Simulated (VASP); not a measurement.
# ZrC (Fm-3m) in VASP: single point with r2SCAN+rVV10

Aim: the single point of ZrC with r2SCAN+rVV10.

Program: VASP 6.6.1. These are calculated values, not measurements. Logs are shortened: lines on timing, memory, paths and dates and some standing lists are left out, and cuts for length are marked.

## Step 1: The cell of the first run

Symmetry: Fm-3m, No. 225, cubic system. Conventional cell: a = 4.670 Å, b = 4.670 Å, c = 4.670 Å, α = 90.00°, β = 90.00°, γ = 90.00°. Zr (site symmetry m-3m) has 6 C at 2.33 Å within 3.1 Å. C (site symmetry m-3m) has 6 Zr at 2.33 Å within 3.1 Å.

## Step 2: Single point, r2SCAN+rVV10

The input, POSCAR:

```
ZrC
1.0
    0.0000000000      2.3350000000      2.3350000000
    2.3350000000      0.0000000000      2.3350000000
    2.3350000000      2.3350000000      0.0000000000
Zr C
1 1
Direct
    0.0000000000      0.0000000000      0.0000000000
    0.5000000000      0.5000000000      0.5000000000
```

The input, INCAR.step1:

```
ALGO = Normal
EDIFF = 1E-5
ENCUT = 660
GGA = PE
GGA_COMPAT = False
ISMEAR = 0
LASPH = True
LCHARG = False
LREAL = False
LWAVE = True
NBANDS = 15
NELM = 120
PREC = Accurate
SIGMA = 0.1
```

The input, INCAR.step2:

```
ALGO = Normal
BPARAM = 11.95
CPARAM = 0.0093
EDIFF = 1E-6
ENCUT = 660
GGA_COMPAT = False
ISIF = 2
ISMEAR = 0
ISTART = 1
IVDW_NL = 2
LASPH = True
LCHARG = True
LELF = True
LMIXTAU = True
LREAL = False
LUSE_VDW = True
LVHAR = True
LWAVE = False
METAGGA = R2SCAN
NBANDS = 15
NELM = 120
PREC = Accurate
SIGMA = 0.1
```

The input, KPOINTS:

```
k-points
0
Gamma
  6 6 6
```

Potentials or basis: VASP PAW PBE potentials, release 64 (Zr_sv, C).

Started as:

```sh
> cat potpaw_PBE.64/Zr_sv/POTCAR potpaw_PBE.64/C/POTCAR > POTCAR
> cp INCAR.step1 INCAR
> mpirun -np 1 vasp_std > vasp.out
> cp INCAR.step2 INCAR
> mpirun -np 1 vasp_std > vasp.out
```

OUTCAR:

```text
BPARAM = 11.95
   EDIFF = 1E-6
   ENCUT = 660
   ISIF = 2
   ISMEAR = 0
   ISTART = 1
   IVDW_NL = 2
   LASPH = True
   LREAL = False
   METAGGA = R2SCAN
   NELM = 120
   PREC = Accurate

 ion  position               nearest neighbor table
   1  0.000  0.000  0.000-   2 2.33   2 2.33   2 2.33   2 2.33   2 2.33   2 2.33
   2  0.500  0.500  0.500-   1 2.33   1 2.33   1 2.33   1 2.33   1 2.33   1 2.33

  LATTYP: Found a face centered cubic cell.
 ALAT       =     4.6700000000

  Lattice vectors:

 A1 = (   0.0000000000,   2.3350000000,   2.3350000000)
 A2 = (   2.3350000000,   0.0000000000,   2.3350000000)
 A3 = (   2.3350000000,   2.3350000000,   0.0000000000)

Analysis of symmetry for initial positions (statically):
=====================================================================
 Subroutine PRICEL returns:
 Original cell was already a primitive cell.

 Routine SETGRP: Setting up the symmetry group for a
 face centered cubic supercell.

 Subroutine GETGRP returns: Found 48 space group operations
 (whereof 48 operations were pure point group operations)
 out of a pool of 48 trial point group operations.

The static configuration has the point symmetry O_h .

Analysis of symmetry for dynamics (positions and initial velocities):
=====================================================================
 Subroutine PRICEL returns:
 Original cell was already a primitive cell.

 Routine SETGRP: Setting up the symmetry group for a
 face centered cubic supercell.

 Subroutine GETGRP returns: Found 48 space group operations
 (whereof 48 operations were pure point group operations)
 out of a pool of 48 trial point group operations.

The dynamic configuration has the point symmetry O_h .

 Subroutine INISYM returns: Found 48 space group operations
 (whereof 48 operations are pure point group operations),
 and found     1 'primitive' translations

----------------------------------------------------------------------------------------

                                     Primitive cell

  volume of cell :      25.4619

  direct lattice vectors                    reciprocal lattice vectors
     0.000000000  2.335000000  2.335000000    -0.214132762  0.214132762  0.214132762
     2.335000000  0.000000000  2.335000000     0.214132762 -0.214132762  0.214132762
     2.335000000  2.335000000  0.000000000     0.214132762  0.214132762 -0.214132762

  length of vectors
     3.302188668  3.302188668  3.302188668     0.370888824  0.370888824  0.370888824

  position of ions in fractional coordinates (direct lattice)
     0.000000000  0.000000000  0.000000000
     0.500000000  0.500000000  0.500000000

  ion indices of the primitive-cell ions
   primitive index   ion index
                 1           1
                 2           2

----------------------------------------------------------------------------------------

 KPOINTS: k-points

Automatic generation of k-mesh.
 Grid dimensions read from file:
 generate k-points for:    6    6    6

 Generating k-lattice:

  Cartesian coordinates                     Fractional coordinates (reciprocal lattice)
    -0.035688794  0.035688794  0.035688794     0.166666667  0.000000000  0.000000000
     0.035688794 -0.035688794  0.035688794     0.000000000  0.166666667  0.000000000
     0.035688794  0.035688794 -0.035688794     0.000000000  0.000000000  0.166666667

  Length of vectors
     0.061814804  0.061814804  0.061814804

  Shift w.r.t. Gamma in fractional coordinates (k-lattice)
     0.000000000  0.000000000  0.000000000

 Subroutine IBZKPT returns following result:
 ===========================================

 Found     16 irreducible k-points:

 Following reciprocal coordinates:
            Coordinates               Weight
  0.000000  0.000000  0.000000      1.000000
  0.166667  0.000000  0.000000      8.000000
  0.333333  0.000000  0.000000      8.000000
  0.500000  0.000000  0.000000      4.000000
  0.166667  0.166667  0.000000      6.000000
  0.333333  0.166667  0.000000     24.000000
[... 8 lines left out ...]
 -0.333333  0.333333  0.166667     24.000000
 -0.333333  0.500000  0.166667     12.000000
   k-points           NKPTS =     16   k-points in BZ     NKDIM =     16   number of bands    NBANDS=     15
   number of dos      NEDOS =    301   number of ions     NIONS =      2
   total plane-waves  NPLWV =  21952
   dimension x,y,z NGX =    28 NGY =   28 NGZ =   28
   dimension x,y,z NGXF=    56 NGYF=   56 NGZF=   56
   ions per type =               1   1
   NGX,Y,Z   is equivalent  to a cutoff of  14.10, 14.10, 14.10 a.u.
   NGXF,Y,Z  is equivalent  to a cutoff of  28.19, 28.19, 28.19 a.u.
 SYSTEM =  unknown system
   PREC   = accura    normal or accurate (medium, high low for compatibility)
   ISTART =      1    job   : 0-new  1-cont  2-samecut
   ICHARG =      0    charge: 1-file 2-atom 10-const
   ISPIN  =      1    spin polarized calculation?
   LNONCOLLINEAR =      F non collinear calculations
   LSORBIT =      F    spin-orbit coupling
   LASPH  =      T    aspherical Exc in radial PAW
   ENCUT  =  660.0 eV  48.51 Ry    6.96 a.u.   6.92  6.92  6.92*2*pi/ulx,y,z
   NELM   =    120;   NELMIN=  2; NELMDL=  0     # of ELM steps
   EDIFF  = 0.1E-05   stopping-criterion for ELM
   LREAL  =      F    real-space projection
   EDIFFG = 0.1E-04   stopping-criterion for IOM
   NSW    =      0    number of steps for IOM
   IBRION =     -1    ionic relax: 0-MD 1-quasi-New 2-CG
   NFREE  =      0    steps in history (QN), initial steepest desc. (CG)
   ISIF   =      2    stress and relaxation
   ISYM   =      2    0-nonsym 1-usesym 2-fastsym
   POTIM  = 0.5000    time-step for ionic-motion
   TEBEG  =    0.0;   TEEND  =   0.0 temperature during run
   PSTRESS=    0.0 pullay stress
   NELECT =      16.0000    total number of electrons
   NUPDOWN=      -1.0000    fix difference up-down
   EMIN   =  10.00;   EMAX   =-10.00  energy-range for DOS
   EFERMI =   0.00;   METHOD = LEGACY
   ISMEAR =     0;   SIGMA  =   0.10  broadening in eV -4-tet -1-fermi 0-gaus
   EFERMI_NEDOS =   21; number of points for ismear=-14 and -15
   IALGO  =     38    algorithm
   IMIX   =      4    mixing-type and parameters
     AMIX     =   0.40;   BMIX     =  1.00
     AMIX_MAG =   1.60;   BMIX_MAG =  1.00
  volume/ion in A,a.u.               =      12.73        85.91
  Fermi-wavevector in a.u.,A,eV,Ry     =   1.402226  2.649822 26.752280  1.966237
  Thomas-Fermi vector in A             =   2.525009
   LORBIT       =      0    0 simple, 1 ext, 2 COOP (PROOUT), +10 PAW based schemes
   METAGGA = R2SCAN    functional components
   LHFCALC =     F    Hartree Fock is set to
   AEXX    =    0.0000 exact exchange contribution
   IVDW_NL    =     2    kernel type
   BPARAM     =11.9500
   IVDW    =     0    specifies the selected vdW correction
   LEPSILON=     F    determine dielectric tensor
   LRPA    =     F    only Hartree local field effects (RPA)
 non-spin polarized calculation
 Gauss-broadening in eV      SIGMA  =   0.10
  energy-cutoff  :      660.00
  volume of cell :       25.46
 maximum number of plane-waves:      1002
   NGX = 13   NGY = 13   NGZ = 13

 number of electron      16.0000000 magnetization

 Free energy of the ion-electron system (eV)
  ---------------------------------------------------
  ext. energy  EPLUGINS =         0.00000000
  ---------------------------------------------------
  free energy    TOTEN  =       -34.47180544 eV

  energy without entropy =      -34.47116592  energy(sigma->0) =      -34.47148568

 E-fermi :   9.7681     XC(G=0): -13.0719

 val. band max:        9.6127019343   @ k =   0.1667   0.1667   0.0000
 cond. band min:       9.8976513707   @ k =   0.5000   0.5000   0.0000
 fundamental gap:      0.2849494365
 Fermi energy:         9.7681205497

 k-point     1 :       0.0000    0.0000    0.0000
  band No.  band energies     occupation
      1     -39.8574      2.00000
      2     -16.8481      2.00000
      3     -16.8481      2.00000
      4     -16.8481      2.00000
      5      -2.2424      2.00000
      6      10.8011      0.00000
      7      10.8011      0.00000
      8      10.8011      0.00000
      9      11.1802      0.00000
     10      11.1802      0.00000
     11      11.1802      0.00000
     12      12.8940      0.00000
     13      12.8940      0.00000
     14      18.0309      0.00000
     15      21.0030      0.00000

 k-point     2 :       0.1667    0.0000    0.0000
  band No.  band energies     occupation
      1     -39.8283      2.00000
      2     -17.1028      2.00000
      3     -16.8689      2.00000
      4     -16.8688      2.00000
      5      -1.6018      2.00000
      6       8.3735      2.00000
      7       8.8806      2.00000
      8       8.8806      2.00000
      9      11.9779      0.00000
     10      11.9779      0.00000
     11      12.4040      0.00000
     12      15.3874      0.00000
     13      15.3874      0.00000
     14      19.1979      0.00000
     15      22.5990      0.00000

 k-point     3 :       0.3333    0.0000    0.0000
  band No.  band energies     occupation
      1     -39.7697      2.00000
      2     -17.5794      2.00000
      3     -16.9099      2.00000
      4     -16.9099      2.00000
      5      -0.1053      2.00000
      6       5.7174      2.00000
      7       7.2552      2.00000
      8       7.2552      2.00000
      9      13.6199      0.00000
     10      13.6199      0.00000
     11      13.7106      0.00000
     12      18.8410      0.00000
     13      18.8410      0.00000
     14      19.4078      0.00000
     15      24.8035      0.00000

 k-point     4 :       0.5000    0.0000    0.0000
  band No.  band energies     occupation
      1     -39.7400      2.00000
      2     -17.8040      2.00000
      3     -16.9301      2.00000
      4     -16.9301      2.00000
      5       0.9746      2.00000
      6       4.3040      2.00000
      7       6.6904      2.00000
      8       6.6904      2.00000
      9      14.7897      0.00000
     10      14.7897      0.00000
     11      15.7134      0.00000
     12      16.9060      0.00000
     13      20.7902      0.00000
     14      20.7902      0.00000
     15      23.6479      0.00000
[... 163 lines left out ...]
 k-point    14 :       0.5000    0.3333    0.1667
  band No.  band energies     occupation
      1     -39.7308      2.00000
      2     -17.5314      2.00000
      3     -17.1976      2.00000
      4     -17.0213      2.00000
      5      -0.2377      2.00000
      6       5.9980      2.00000
      7       7.6284      2.00000
      8       7.6551      2.00000
      9      11.9463      0.00000
     10      15.1251      0.00000
     11      15.5494      0.00000
     12      16.2866      0.00000
     13      19.1887      0.00000
     14      21.9877      0.00000
     15      24.4864      0.00000

 k-point    15 :      -0.3333    0.3333    0.1667
  band No.  band energies     occupation
      1     -39.7111      2.00000
      2     -17.5570      2.00000
      3     -17.2939      2.00000
      4     -17.0767      2.00000
      5      -0.0820      2.00000
      6       6.0406      2.00000
      7       7.3297      2.00000
      8       7.5057      2.00000
      9      13.4404      0.00000
     10      13.6456      0.00000
     11      15.8088      0.00000
     12      18.0513      0.00000
     13      18.4629      0.00000
     14      22.2498      0.00000
     15      24.6930      0.00000

 k-point    16 :      -0.3333    0.5000    0.1667
  band No.  band energies     occupation
      1     -39.7015      2.00000
      2     -17.5321      2.00000
      3     -17.2860      2.00000
      4     -17.1822      2.00000
      5      -0.5843      2.00000
      6       7.4914      2.00000
      7       7.5325      2.00000
      8       7.6217      2.00000
      9      11.8999      0.00000
     10      14.8828      0.00000
     11      16.0095      0.00000
     12      16.5960      0.00000
     13      18.0672      0.00000
     14      23.3565      0.00000
     15      23.5093      0.00000

------------------------ aborting loop because EDIFF is reached ----------------------------------------

  FORCE on cell =-STRESS in cart. coord.  units (eV):
  Direction    XX          YY          ZZ          XY          YZ          ZX
  --------------------------------------------------------------------------------------
  -------------------------------------------------------------------------------------
  Total        0.8745566      0.8745566      0.8745566      0.0000000     -0.0000000     -0.0000000
  in kB       55.0310566     55.0310566     55.0310566      0.0000000     -0.0000000     -0.0000000
  external PRESSURE =      55.0310566 kB  Pullay stress =       0.0000000 kB

 VOLUME and BASIS-vectors are now :
 -----------------------------------------------------------------------------
  energy-cutoff  :      660.00
  volume of cell :       25.46
      direct lattice vectors                 reciprocal lattice vectors
     0.000000000  2.335000000  2.335000000    -0.214132762  0.214132762  0.214132762
     2.335000000  0.000000000  2.335000000     0.214132762 -0.214132762  0.214132762
     2.335000000  2.335000000  0.000000000     0.214132762  0.214132762 -0.214132762

 POSITION                                       TOTAL-FORCE (eV/Angst)
 -----------------------------------------------------------------------------------
      0.00000      0.00000      0.00000         0.000000      0.000000      0.000000
      2.33500      2.33500      2.33500        -0.000000     -0.000000     -0.000000
 -----------------------------------------------------------------------------------
    total drift:                                0.000000      0.000000      0.000000

  FREE ENERGIE OF THE ION-ELECTRON SYSTEM (eV)
  ---------------------------------------------------
  free  energy   TOTEN  =       -34.4718054439 eV

  energy  without entropy=      -34.4711659180  energy(sigma->0) =      -34.47148568
```

Wall time 75 s (1 thread of Intel Xeon 8481C, shared host); peak memory 0.26 GiB.

What came out:

| Property | Result |
| --- | --- |
| Free energy | -34.4718 eV |
| Pressure | 5.5 GPa |
| Band gap on the k mesh | zero (bands 8 and 9 overlap by 1.23 eV) |

Caveat: the k points lie up to 0.39 Å⁻¹ apart, too coarse for converged energies and pressures of a metal; the PAW data sets were made with another functional, which shifts forces and pressure a little.

The gap in the log of VASP goes by the Fermi energy; the results here count the filled bands.